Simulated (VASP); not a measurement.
Here is a VASP 6.6.1 calculation.

INCAR

```
SYSTEM = Ca
PREC = Accurate ; ENCUT = 500
EDIFF = 1E-6 ; ISMEAR = 1
SIGMA = 0.15 ; LREAL = .FALSE.
LASPH = .TRUE. ; NELM = 120
ALGO = Normal ; ISIF = 2
LWAVE = .FALSE. ; LCHARG = .TRUE.
GGA = PS ; LELF = .TRUE.
LVHAR = .TRUE. ; NBANDS = 11
GGA_COMPAT = .FALSE.
```

The input KPOINTS:

```
Automatic mesh
0
G
  4 4 4
  0 0 0
```

File POSCAR:

```
Ca
1.0
    3.1906970000     -3.1886290000      0.0000000000
    3.1906970000      3.1886290000      0.0000000000
   -0.0081170000      0.0000000000      4.5086170000
Ca
1
Direct
    0.5009450000      0.5009450000      0.4873760000
```

Potentials or basis: VASP PAW PBE potentials, release 64 (Ca_sv).

Launch:

```console
$ cat potpaw_PBE.64/Ca_sv/POTCAR > POTCAR
$ mpirun -np 1 vasp_std > vasp.out
```

(1) What does it give for the pressure?

(2) What does it give for the band gap on the k mesh?

Results:

(1) -2.2 GPa.

(2) zero (bands 5 and 6 overlap by 1.08 eV).

Caveat: the PAW data sets were made with another functional, which shifts forces and pressure a little.

Run time: the PBEsol single point behind this took 20 s on one MPI rank of AMD EPYC 7R43 (Zen 3). The host was shared, so the time is rough.
